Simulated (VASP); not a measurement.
# BeH2 (P4_2/mnm) in VASP: relaxation of cell and atoms with PBE

Aim: the relaxation of cell and atoms of BeH2 with PBE.

All numbers are computed with VASP 6.6.1; they aren't measurements. Logs are shortened: lines on timing, memory, paths and dates and some standing lists are left out, and cuts for length are marked.

**1. The cell of the first run**

Symmetry: P4_2/mnm, No. 136, tetragonal system. The conventional cell has a = 3.797 Å, b = 3.797 Å, c = 2.554 Å, α = 90.00°, β = 90.00°, γ = 90.00°. Within 2.2 Å of Be (site symmetry mmm) lie 6 H at 1.64 to 1.65 Å. H (site symmetry m2m) has 3 Be at 1.64 to 1.65 Å and 1 H at 2.09 Å within 2.2 Å.

The cell was generated, and may not be a known phase.

**2. Relaxation of cell and atoms, PBE**

Contents of INCAR:

```
SYSTEM = BeH2
ALGO     = Normal         ! electronic algorithm
EDIFF    = 1E-7           ! SCF threshold, eV
EDIFFG   = -0.08          ! ionic threshold
ENCUT    = 600            ! plane-wave cutoff, eV
GGA      = PE             ! functional
GGA_COMPAT= .False.      
IBRION   = 2              ! ionic algorithm
ISIF     = 3              ! what is computed and relaxed
ISMEAR   = 0              ! smearing method
LASPH    = .True.         ! aspherical terms in the spheres
LCHARG   = .False.        ! write CHGCAR
LREAL    = .False.        ! projectors in reciprocal space
LWAVE    = .False.        ! write WAVECAR
NELM     = 120            ! most SCF steps
NELMIN   = 4            
NSW      = 36             ! ionic steps
PREC     = Accurate       ! precision mode
SIGMA    = 0.15           ! smearing width, eV
```

Contents of KPOINTS:

```
k-points
0
Gamma
  3 3 5
  0 0 0
```

Contents of POSCAR:

```
BeH2
1.0
    3.7973818800      0.0000000000      0.0000000000
    0.0000000000      3.7973818800      0.0000000000
    0.0000000000      0.0000000000      2.5541658100
Be H
2 4
Direct
    0.0000000000      0.0000000000      0.0000000000
    0.5000000000      0.5000000000      0.5000000000
    0.3056200100      0.3056200100      0.0000000000
    0.1943799900      0.8056200100      0.5000000000
    0.6943799900      0.6943799900      0.0000000000
    0.8056200100      0.1943799900      0.5000000000
```

Potentials or basis: VASP PAW PBE potentials, release 64 (Be, H).

Command:

```sh
$ cat potpaw_PBE.64/Be/POTCAR potpaw_PBE.64/H/POTCAR > POTCAR
$ mpirun -np 1 vasp_std > vasp.out
```

OUTCAR:

```text
SYSTEM = BeH2
   EDIFF = 1E-7
   EDIFFG = -0.08
   ENCUT = 600
   GGA = PE
   IBRION = 2
   ISIF = 3
   ISMEAR = 0
   LASPH = .True.
   LREAL = .False.
   NELM = 120
   NELMIN = 4
   NSW = 36
   PREC = Accurate

 ion  position               nearest neighbor table
   1  0.000  0.000  0.000-
   2  0.500  0.500  0.500-
   3  0.306  0.306  0.000-
   4  0.194  0.806  0.500-
   5  0.694  0.694  0.000-
   6  0.806  0.194  0.500-

  LATTYP: Found a simple tetragonal cell.
 ALAT       =     3.7973818800
 C/A-ratio  =     0.6726123131

  Lattice vectors:

 A1 = (   3.7973818800,   0.0000000000,   0.0000000000)
 A2 = (   0.0000000000,   3.7973818800,   0.0000000000)
 A3 = (   0.0000000000,   0.0000000000,   2.5541658100)

Analysis of symmetry for initial positions (statically):
=====================================================================
 Subroutine PRICEL returns:
 Original cell was already a primitive cell.

 Routine SETGRP: Setting up the symmetry group for a
 simple tetragonal supercell.

 Subroutine GETGRP returns: Found 16 space group operations
 (whereof  8 operations were pure point group operations)
 out of a pool of 16 trial point group operations.

The static configuration has the point symmetry D_2h.
 The point group associated with its full space group is D_4h.

Analysis of symmetry for dynamics (positions and initial velocities):
=====================================================================
 Subroutine PRICEL returns:
 Original cell was already a primitive cell.

 Routine SETGRP: Setting up the symmetry group for a
 simple tetragonal supercell.

 Subroutine GETGRP returns: Found 16 space group operations
 (whereof  8 operations were pure point group operations)
 out of a pool of 16 trial point group operations.

The dynamic configuration has the point symmetry D_2h.
 The point group associated with its full space group is D_4h.

 Subroutine INISYM returns: Found 16 space group operations
 (whereof  8 operations are pure point group operations),
 and found     1 'primitive' translations

----------------------------------------------------------------------------------------

                                     Primitive cell

  volume of cell :      36.8313

  direct lattice vectors                    reciprocal lattice vectors
     3.797381880  0.000000000  0.000000000     0.263339330  0.000000000  0.000000000
     0.000000000  3.797381880  0.000000000     0.000000000  0.263339330  0.000000000
     0.000000000  0.000000000  2.554165810     0.000000000  0.000000000  0.391517260

  length of vectors
     3.797381880  3.797381880  2.554165810     0.263339330  0.263339330  0.391517260

  position of ions in fractional coordinates (direct lattice)
     0.000000000  0.000000000  0.000000000
     0.500000000  0.500000000  0.500000000
     0.305620010  0.305620010  0.000000000
     0.194379990  0.805620010  0.500000000
     0.694379990  0.694379990  0.000000000
     0.805620010  0.194379990  0.500000000

  ion indices of the primitive-cell ions
   primitive index   ion index
                 1           1
                 2           2
                 3           3
                 4           4
                 5           5
                 6           6

----------------------------------------------------------------------------------------

 KPOINTS: k-points

Automatic generation of k-mesh.
 Grid dimensions read from file:
 generate k-points for:    3    3    5

 Generating k-lattice:

  Cartesian coordinates                     Fractional coordinates (reciprocal lattice)
     0.087779777  0.000000000  0.000000000     0.333333333  0.000000000  0.000000000
     0.000000000  0.087779777  0.000000000     0.000000000  0.333333333  0.000000000
     0.000000000  0.000000000  0.078303452     0.000000000  0.000000000  0.200000000

  Length of vectors
     0.087779777  0.087779777  0.078303452

  Shift w.r.t. Gamma in fractional coordinates (k-lattice)
     0.000000000  0.000000000  0.000000000

 Subroutine IBZKPT returns following result:
 ===========================================

 Found      9 irreducible k-points:

 Following reciprocal coordinates:
            Coordinates               Weight
  0.000000  0.000000  0.000000      1.000000
  0.333333  0.000000  0.000000      4.000000
  0.333333  0.333333  0.000000      4.000000
  0.000000  0.000000  0.200000      2.000000
  0.333333  0.000000  0.200000      8.000000
  0.333333  0.333333  0.200000      8.000000
  0.000000  0.000000  0.400000      2.000000
  0.333333  0.000000  0.400000      8.000000
  0.333333  0.333333  0.400000      8.000000
   k-points           NKPTS =      9   k-points in BZ     NKDIM =      9   number of bands    NBANDS=      8
   number of dos      NEDOS =    301   number of ions     NIONS =      6
   total plane-waves  NPLWV =  18000
   dimension x,y,z NGX =    30 NGY =   30 NGZ =   20
   dimension x,y,z NGXF=    60 NGYF=   60 NGZF=   40
   ions per type =               2   4
   NGX,Y,Z   is equivalent  to a cutoff of  13.13, 13.13, 13.02 a.u.
   NGXF,Y,Z  is equivalent  to a cutoff of  26.27, 26.27, 26.04 a.u.
 SYSTEM =  BeH2
   PREC   = accura    normal or accurate (medium, high low for compatibility)
   ISTART =      0    job   : 0-new  1-cont  2-samecut
   ICHARG =      2    charge: 1-file 2-atom 10-const
   ISPIN  =      1    spin polarized calculation?
   LNONCOLLINEAR =      F non collinear calculations
   LSORBIT =      F    spin-orbit coupling
   LASPH  =      T    aspherical Exc in radial PAW
   ENCUT  =  600.0 eV  44.10 Ry    6.64 a.u.   7.58  7.58  5.10*2*pi/ulx,y,z
   NELM   =    120;   NELMIN=  4; NELMDL= -5     # of ELM steps
   EDIFF  = 0.1E-06   stopping-criterion for ELM
   LREAL  =      F    real-space projection
   EDIFFG = -.8E-01   stopping-criterion for IOM
   NSW    =     36    number of steps for IOM
   IBRION =      2    ionic relax: 0-MD 1-quasi-New 2-CG
   NFREE  =      1    steps in history (QN), initial steepest desc. (CG)
   ISIF   =      3    stress and relaxation
   ISYM   =      2    0-nonsym 1-usesym 2-fastsym
   POTIM  = 0.5000    time-step for ionic-motion
   TEBEG  =    0.0;   TEEND  =   0.0 temperature during run
   PSTRESS=    0.0 pullay stress
   NELECT =       8.0000    total number of electrons
   NUPDOWN=      -1.0000    fix difference up-down
   EMIN   =  10.00;   EMAX   =-10.00  energy-range for DOS
   EFERMI =   0.00;   METHOD = LEGACY
   ISMEAR =     0;   SIGMA  =   0.15  broadening in eV -4-tet -1-fermi 0-gaus
   EFERMI_NEDOS =   21; number of points for ismear=-14 and -15
   IALGO  =     38    algorithm
   IMIX   =      4    mixing-type and parameters
     AMIX     =   0.40;   BMIX     =  1.00
     AMIX_MAG =   1.60;   BMIX_MAG =  1.00
  volume/ion in A,a.u.               =       6.14        41.43
  Fermi-wavevector in a.u.,A,eV,Ry     =   0.984084  1.859650 13.176179  0.968422
  Thomas-Fermi vector in A             =   2.115291
   LORBIT       =      0    0 simple, 1 ext, 2 COOP (PROOUT), +10 PAW based schemes
   GGA     = PE    functional components
   LHFCALC =     F    Hartree Fock is set to
   AEXX    =    0.0000 exact exchange contribution
   IVDW    =     0    specifies the selected vdW correction
   LEPSILON=     F    determine dielectric tensor
   LRPA    =     F    only Hartree local field effects (RPA)
 conjugate gradient relaxation of ions
 non-spin polarized calculation
 Gauss-broadening in eV      SIGMA  =   0.15
  energy-cutoff  :      600.00
  volume of cell :       36.83
 maximum number of plane-waves:      1238
 NGX is ok and might be reduce to    30
   NGX = 15   NGY = 15   NGZ = 11

--------------------------------------- Ionic step        1  -------------------------------------------

 number of electron       8.0000000 magnetization

 Free energy of the ion-electron system (eV)
  ---------------------------------------------------
  ext. energy  EPLUGINS =         0.00000000
  ---------------------------------------------------
  free energy    TOTEN  =       -20.26393754 eV

  energy without entropy =      -20.26393754  energy(sigma->0) =      -20.26393754

 E-fermi :   1.6522     XC(G=0):  -9.3874

 val. band max:        0.9612795189   @ k =   0.3333   0.0000   0.0000
 cond. band min:       4.5168660496   @ k =   0.3333   0.3333   0.4000
 fundamental gap:      3.5555865307
 Fermi energy:         1.6521716442

 k-point     1 :       0.0000    0.0000    0.0000
  band No.  band energies     occupation
      1      -8.5151      2.00000
      2      -2.0376      2.00000
      3      -2.0376      2.00000
      4       0.6936      2.00000
      5       6.8089      0.00000
      6       7.5472      0.00000
      7       9.2016      0.00000
      8       9.2016      0.00000
[... 323 lines left out ...]
  energy  without entropy=      -20.4992184536  energy(sigma->0) =      -20.49921845

--------------------------------------- Ionic step        7  -------------------------------------------

 number of electron       8.0000002 magnetization

 Free energy of the ion-electron system (eV)
  ---------------------------------------------------
  ext. energy  EPLUGINS =         0.00000000
  ---------------------------------------------------
  free energy    TOTEN  =       -20.50659089 eV

  energy without entropy =      -20.50659089  energy(sigma->0) =      -20.50659089

 E-fermi :   1.8741     XC(G=0):  -9.6243

 val. band max:        1.1861263800   @ k =   0.3333   0.0000   0.4000
 cond. band min:       5.1496757172   @ k =   0.3333   0.0000   0.0000
 fundamental gap:      3.9635493372
 Fermi energy:         1.8740733975

 k-point     1 :       0.0000    0.0000    0.0000
  band No.  band energies     occupation
      1      -8.6299      2.00000
      2      -2.5232      2.00000
      3      -2.5232      2.00000
      4       0.4926      2.00000
      5       6.7654      0.00000
      6       7.5133      0.00000
      7       8.6945      0.00000
      8       8.6945      0.00000
[... 119 lines left out ...]
  FREE ENERGIE OF THE ION-ELECTRON SYSTEM (eV)
  ---------------------------------------------------
  free  energy   TOTEN  =       -20.5065908894 eV

  energy  without entropy=      -20.5065908894  energy(sigma->0) =      -20.50659089

 reached required accuracy - stopping structural energy minimisation
```

Run time: 26 s. Hardware: 1 thread of Intel Xeon (Emerald Rapids), shared host; peak memory 0.14 GiB.

Results:

```yaml
Free_energy: -20.5066 eV
Relaxed_volume: 5.64 Å³/atom
Relaxed_cell: a = 3.846 Å, b = 3.846 Å, c = 2.288 Å, α = 90.00°, β = 90.00°, γ = 90.00°
Space_group_after_relaxing_to_0.1_Å: P4_2/mnm (No. 136)
Energy_gained_by_relaxing: 40.4 meV/atom
Ionic_steps: 7
Pressure_after_relaxing: 0.3 GPa
Largest_force_after_relaxing: 0.074 eV/Å
Band_gap_on_the_k_mesh: 3.96 eV (least direct gap 4.63 eV)
```

Forces on the atoms (eV/Å):
```
Be   0.000  0.000  0.000
Be   0.000  0.000  0.000
H    0.052  0.052  0.000
H   -0.052  0.052  0.000
H   -0.052 -0.052  0.000
H    0.052 -0.052  0.000
```

Stress tensor (GPa, compression positive):
```
-0.07  0.00  0.00
 0.00 -0.07  0.00
 0.00  0.00  0.99
```

The path:
```
step  energy change (eV)  largest force (eV/Å)  pressure (GPa)  volume (Å³)
   1              0.0000                0.1165           -7.75        36.83
   2             -0.1316                0.0585           -4.47        35.26
   3             -0.2151                0.0083            0.30        33.46
   4             -0.2226                0.0069            2.71        32.70
   5             -0.2227                0.0052            2.39        32.79
   6             -0.2353                0.0262            1.59        33.16
   7             -0.2427                0.0739            0.28        33.84
```

Final structure:
```xyz
6
Lattice="3.8463 0.0000 0.0000 0.0000 3.8463 0.0000 0.0000 0.0000 2.2876" Properties=species:S:1:pos:R:3 pbc="T T T"
Be    0.0000    0.0000    0.0000
Be    1.9231    1.9231    1.1438
H     1.1645    1.1645    0.0000
H     0.7586    3.0877    1.1438
H     2.6817    2.6817    0.0000
H     3.0877    0.7586    1.1438
```

Caveat: the k points lie up to 0.55 Å⁻¹ apart in the final cell; the relaxation stopped at a loose force limit of 0.08 eV/Å, so its end isn't a converged minimum. A k mesh can miss the band edges.
